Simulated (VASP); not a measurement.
# Cd2TeSe5 (P6/mmm) in VASP: a series of runs, part 2 of 2

VASP 6.6.1. Earlier steps stand in the parts before.

### Step 3. Single point, PBE

This run uses another cell than the first one, of 29.98 Å³/atom.

File INCAR:

```
SYSTEM = Cd2TeSe5
PREC     = Accurate       ! precision mode
ENCUT    = 500            ! plane-wave cutoff, eV
EDIFF    = 1E-6           ! SCF threshold, eV
ISMEAR   = 0              ! smearing method
SIGMA    = 0.15           ! smearing width, eV
LREAL    = .False.        ! projectors in reciprocal space
LASPH    = .True.         ! aspherical terms in the spheres
NELM     = 120            ! most SCF steps
ALGO     = Normal         ! electronic algorithm
ISIF     = 2              ! what is computed and relaxed
LWAVE    = .False.        ! write WAVECAR
LCHARG   = .False.        ! write CHGCAR
GGA      = PE             ! functional
NBANDS   = 40             ! bands
GGA_COMPAT= .False.
```

File KPOINTS:

```
regular mesh
0
Gamma
  3 3 2
  0 0 0
```

File POSCAR:

```
Cd2TeSe5
1.0
    5.0370919288     -0.0000000025      0.0000000000
   -2.5185459622      4.3622495729      0.0000000000
    0.0000000000      0.0000000000     10.9155800238
Cd Te Se
2 1 5
Direct
    0.3333333333      0.6666666667      0.5000000000
    0.6666666667      0.3333333333      0.5000000000
    0.0000000000      0.0000000000      0.0000000000
    0.0000000000      0.0000000000      0.2480686847
    0.0000000000      0.0000000000      0.7519313153
    0.3333333333      0.6666666667      0.0000000000
    0.6666666667      0.3333333333      0.0000000000
    0.0000000000      0.0000000000      0.5000000000
```

Potentials or basis: VASP PAW PBE potentials, release 64 (Cd, Te, Se).

The run is started by

```console
> cat potpaw_PBE.64/Cd/POTCAR potpaw_PBE.64/Te/POTCAR potpaw_PBE.64/Se/POTCAR > POTCAR
> mpirun -np 1 vasp_std > vasp.out
```

OUTCAR:

```text
SYSTEM = Cd2TeSe5
   PREC = Accurate
   ENCUT = 500
   EDIFF = 1E-6
   ISMEAR = 0
   LREAL = .False.
   LASPH = .True.
   NELM = 120
   ISIF = 2
   GGA = PE

 ion  position               nearest neighbor table
   1  0.333  0.667  0.500-   8 2.91   2 2.91   2 2.91   8 2.91   8 2.91   2 2.91
   2  0.667  0.333  0.500-   8 2.91   1 2.91   1 2.91   8 2.91   8 2.91   1 2.91
   3  0.000  0.000  0.000-   4 2.71   5 2.71   6 2.91   7 2.91   7 2.91   6 2.91   7 2.91   6 2.91

   4  0.000  0.000  0.248-   3 2.71   8 2.75
   5  0.000  0.000  0.752-   3 2.71   8 2.75
   6  0.333  0.667  0.000-   3 2.91   3 2.91   3 2.91
   7  0.667  0.333  0.000-   3 2.91   3 2.91   3 2.91
   8  0.000  0.000  0.500-   4 2.75   5 2.75   1 2.91   2 2.91   2 2.91   1 2.91   2 2.91   1 2.91

  LATTYP: Found a hexagonal cell.
 ALAT       =     5.0370919288
 C/A-ratio  =     2.1670400656

  Lattice vectors:

 A1 = (   5.0370919288,  -0.0000000025,   0.0000000000)
 A2 = (  -2.5185459622,   4.3622495729,   0.0000000000)
 A3 = (   0.0000000000,   0.0000000000,  10.9155800238)

Analysis of symmetry for initial positions (statically):
=====================================================================
 Subroutine PRICEL returns:
 Original cell was already a primitive cell.

 Routine SETGRP: Setting up the symmetry group for a
 hexagonal supercell.

 Subroutine GETGRP returns: Found 24 space group operations
 (whereof 24 operations were pure point group operations)
 out of a pool of 24 trial point group operations.

The static configuration has the point symmetry D_6h.

Analysis of symmetry for dynamics (positions and initial velocities):
=====================================================================
 Subroutine PRICEL returns:
 Original cell was already a primitive cell.

 Routine SETGRP: Setting up the symmetry group for a
 hexagonal supercell.

 Subroutine GETGRP returns: Found 24 space group operations
 (whereof 24 operations were pure point group operations)
 out of a pool of 24 trial point group operations.

The dynamic configuration has the point symmetry D_6h.

 Subroutine INISYM returns: Found 24 space group operations
 (whereof 24 operations are pure point group operations),
 and found     1 'primitive' translations

----------------------------------------------------------------------------------------

                                     Primitive cell

  volume of cell :     239.8486

  direct lattice vectors                    reciprocal lattice vectors
     5.037091929 -0.000000003  0.000000000     0.198527248  0.114619760  0.000000000
    -2.518545962  4.362249573  0.000000000     0.000000000  0.229239520  0.000000000
     0.000000000  0.000000000 10.915580024     0.000000000  0.000000000  0.091612172

  length of vectors
     5.037091929  5.037091929 10.915580024     0.229239520  0.229239520  0.091612172

  position of ions in fractional coordinates (direct lattice)
     0.333333333  0.666666667  0.500000000
     0.666666667  0.333333333  0.500000000
     0.000000000  0.000000000  0.000000000
     0.000000000  0.000000000  0.248068685
     0.000000000  0.000000000  0.751931315
     0.333333333  0.666666667  0.000000000
     0.666666667  0.333333333  0.000000000
     0.000000000  0.000000000  0.500000000

  ion indices of the primitive-cell ions
   primitive index   ion index
                 1           1
                 2           2
[... 39 lines left out ...]
  0.333333  0.000000  0.500000      6.000000
  0.333333  0.333333  0.500000      2.000000
   k-points           NKPTS =      6   k-points in BZ     NKDIM =      6   number of bands    NBANDS=     40
   number of dos      NEDOS =    301   number of ions     NIONS =      8
   total plane-waves  NPLWV = 128000
   dimension x,y,z NGX =    40 NGY =   40 NGZ =   80
   dimension x,y,z NGXF=    80 NGYF=   80 NGZF=  160
   ions per type =               2   1   5
   NGX,Y,Z   is equivalent  to a cutoff of  13.20, 13.20, 12.18 a.u.
   NGXF,Y,Z  is equivalent  to a cutoff of  26.40, 26.40, 24.37 a.u.
 SYSTEM =  Cd2TeSe5
   PREC   = accura    normal or accurate (medium, high low for compatibility)
   ISTART =      0    job   : 0-new  1-cont  2-samecut
   ICHARG =      2    charge: 1-file 2-atom 10-const
   ISPIN  =      1    spin polarized calculation?
   LNONCOLLINEAR =      F non collinear calculations
   LSORBIT =      F    spin-orbit coupling
   LASPH  =      T    aspherical Exc in radial PAW
   ENCUT  =  500.0 eV  36.75 Ry    6.06 a.u.   9.18  9.18 19.90*2*pi/ulx,y,z
   NELM   =    120;   NELMIN=  2; NELMDL= -5     # of ELM steps
   EDIFF  = 0.1E-05   stopping-criterion for ELM
   LREAL  =      F    real-space projection
   EDIFFG = 0.1E-04   stopping-criterion for IOM
   NSW    =      0    number of steps for IOM
   IBRION =     -1    ionic relax: 0-MD 1-quasi-New 2-CG
   NFREE  =      0    steps in history (QN), initial steepest desc. (CG)
   ISIF   =      2    stress and relaxation
   ISYM   =      2    0-nonsym 1-usesym 2-fastsym
   POTIM  = 0.5000    time-step for ionic-motion
   TEBEG  =    0.0;   TEEND  =   0.0 temperature during run
   PSTRESS=    0.0 pullay stress
   NELECT =      60.0000    total number of electrons
   NUPDOWN=      -1.0000    fix difference up-down
   EMIN   =  10.00;   EMAX   =-10.00  energy-range for DOS
   EFERMI =   0.00;   METHOD = LEGACY
   ISMEAR =     0;   SIGMA  =   0.15  broadening in eV -4-tet -1-fermi 0-gaus
   EFERMI_NEDOS =   21; number of points for ismear=-14 and -15
   IALGO  =     38    algorithm
   IMIX   =      4    mixing-type and parameters
     AMIX     =   0.40;   BMIX     =  1.00
     AMIX_MAG =   1.60;   BMIX_MAG =  1.00
  volume/ion in A,a.u.               =      29.98       202.32
  Fermi-wavevector in a.u.,A,eV,Ry     =   1.031524  1.949299 14.477179  1.064043
  Thomas-Fermi vector in A             =   2.165677
   LORBIT       =      0    0 simple, 1 ext, 2 COOP (PROOUT), +10 PAW based schemes
   GGA     = PE    functional components
   LHFCALC =     F    Hartree Fock is set to
   AEXX    =    0.0000 exact exchange contribution
   IVDW    =     0    specifies the selected vdW correction
   LEPSILON=     F    determine dielectric tensor
   LRPA    =     F    only Hartree local field effects (RPA)
 non-spin polarized calculation
 Gauss-broadening in eV      SIGMA  =   0.15
  energy-cutoff  :      500.00
  volume of cell :      239.85
 maximum number of plane-waves:      6118
 NGX is ok and might be reduce to    40

 number of electron      59.9999998 magnetization

 Free energy of the ion-electron system (eV)
  ---------------------------------------------------
  ext. energy  EPLUGINS =         0.00000000
  ---------------------------------------------------
  free energy    TOTEN  =       -18.98853826 eV

  energy without entropy =      -18.87187971  energy(sigma->0) =      -18.93020898

 E-fermi :   2.0669     XC(G=0):  -8.6824

 val. band max:        2.0486192621   @ k =   0.3333   0.3333   0.5000
 cond. band min:       2.0686916687   @ k =   0.3333   0.0000   0.5000
 fundamental gap:      0.0200724066
 Fermi energy:         2.0668592889

 k-point     1 :       0.0000    0.0000    0.0000
  band No.  band energies     occupation
      1     -12.9780      2.00000
      2     -12.4005      2.00000
      3      -9.6796      2.00000
      4      -9.4262      2.00000
      5      -8.9193      2.00000
      6      -7.5822      2.00000
[... 247 lines left out ...]
     39       5.5195      0.00000
     40       9.2612      0.00000

------------------------ aborting loop because EDIFF is reached ----------------------------------------

  FORCE on cell =-STRESS in cart. coord.  units (eV):
  Direction    XX          YY          ZZ          XY          YZ          ZX
  --------------------------------------------------------------------------------------
  -------------------------------------------------------------------------------------
  Total        0.1237820      0.1237820      0.9091429      0.0000000      0.0000000      0.0000000
  in kB        0.8268577      0.8268577      6.0730316      0.0000000      0.0000000      0.0000000
  external PRESSURE =       2.5755824 kB  Pullay stress =       0.0000000 kB

 VOLUME and BASIS-vectors are now :
 -----------------------------------------------------------------------------
  energy-cutoff  :      500.00
  volume of cell :      239.85
      direct lattice vectors                 reciprocal lattice vectors
     5.037091929 -0.000000003  0.000000000     0.198527248  0.114619760  0.000000000
    -2.518545962  4.362249573  0.000000000     0.000000000  0.229239520  0.000000000
     0.000000000  0.000000000 10.915580024     0.000000000  0.000000000  0.091612172

 POSITION                                       TOTAL-FORCE (eV/Angst)
 -----------------------------------------------------------------------------------
      0.00000      2.90817      5.45779         0.000000     -0.000000      0.000000
      2.51855      1.45408      5.45779        -0.000000      0.000000      0.000000
      0.00000      0.00000      0.00000        -0.000000      0.000000      0.000000
      0.00000      0.00000      2.70781        -0.000000      0.000000      0.016344
      0.00000      0.00000      8.20777        -0.000000      0.000000     -0.016344
      0.00000      2.90817      0.00000        -0.000000     -0.000000      0.000000
      2.51855      1.45408      0.00000         0.000000      0.000000     -0.000000
      0.00000      0.00000      5.45779        -0.000000      0.000000      0.000000
 -----------------------------------------------------------------------------------
    total drift:                                0.000000     -0.000000     -0.000000

  FREE ENERGIE OF THE ION-ELECTRON SYSTEM (eV)
  ---------------------------------------------------
  free  energy   TOTEN  =       -18.9885382592 eV

  energy  without entropy=      -18.8718797080  energy(sigma->0) =      -18.93020898
```

It took 1.7 min on 1 thread of Intel Xeon (Emerald Rapids), shared host; peak memory 0.37 GiB.

What came out:

* Free energy: -18.9885 eV
* Pressure: 0.3 GPa
* Largest force: 0.016 eV/Å
* Band gap on the k mesh: zero (bands 30 and 31 overlap by 0.85 eV)

Forces in eV/Å, atoms in the order of the input:
```
Cd   0.000  0.000  0.000
Cd   0.000  0.000  0.000
Te   0.000  0.000  0.000
Se   0.000  0.000  0.016
Se   0.000  0.000 -0.016
Se   0.000  0.000  0.000
Se   0.000  0.000  0.000
Se   0.000  0.000  0.000
```

Levels at points of the mesh, in eV from the Fermi level:
```tsv
k point	band 26	band 27	band 28	band 29	band 30	band 31	band 32	band 33	band 34	band 35
(0.00, 0.00, 0.00)	-0.56	-0.56	-0.53	-0.52	0.06	0.06	0.17	1.12	1.12	2.01
(0.00, 0.00, 0.50)	-1.53	-0.27	-0.27	-0.24	-0.24	0.17	1.12	1.12	1.61	2.27
```

Caveat: the k points lie up to 0.48 Å⁻¹ apart, too coarse for converged energies and pressures of a metal; spin-orbit coupling is left out, which moves the levels of the heavy elements.

The gap in the log of VASP goes by the Fermi energy; the results here count the filled bands.